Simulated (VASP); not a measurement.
A run of VASP 6.6.1 is set up as follows.

INCAR

```
ALGO = Normal
EDIFF = 1E-6
ENCUT = 600
GGA = PS
GGA_COMPAT = F
ISIF = 2
ISMEAR = 0
LASPH = T
LCHARG = F
LREAL = F
LWAVE = F
NBANDS = 19
NELM = 120
PREC = Accurate
SIGMA = 0.05
```

File KPOINTS:

```
k-points
0
Gamma
  8 8 8
```

The input POSCAR:

```
CaF2
1.0
    3.8552499257      0.0000000000      0.0000000000
    0.0000000000      3.8552499257      0.0000000000
    0.0000000000      0.0000000000      2.8594431738
Ca F
1 2
Direct
    0.0000000000      0.0000000000      0.5000000000
    0.0000000000      0.5000000000      0.0000000000
    0.5000000000      0.0000000000      0.0000000000
```

Potentials or basis: VASP PAW PBE potentials, release 64 (Ca_sv, F).

Command:

```sh
$ cat potpaw_PBE.64/Ca_sv/POTCAR potpaw_PBE.64/F/POTCAR > POTCAR
$ mpirun -np 1 vasp_std > vasp.out
```

Task: What does it give for the pressure?

Result: -3.3 GPa.

Task: Estimate the band gap on the k mesh.

Result: 4.95 eV, indirect (least direct gap 5.59 eV).

Stress tensor (GPa, compression positive):
```
-8.39  0.00  0.00
 0.00 -8.39  0.00
 0.00  0.00  6.84
```

Caveat: the PAW data sets were made with another functional, which shifts forces and pressure a little. A k mesh can miss the band edges.

The PBEsol single point behind this (3 atoms in its input) took 48 s of wall time on one MPI rank of AMD EPYC 9R45 (Zen 5). The host was shared, so the time is rough.
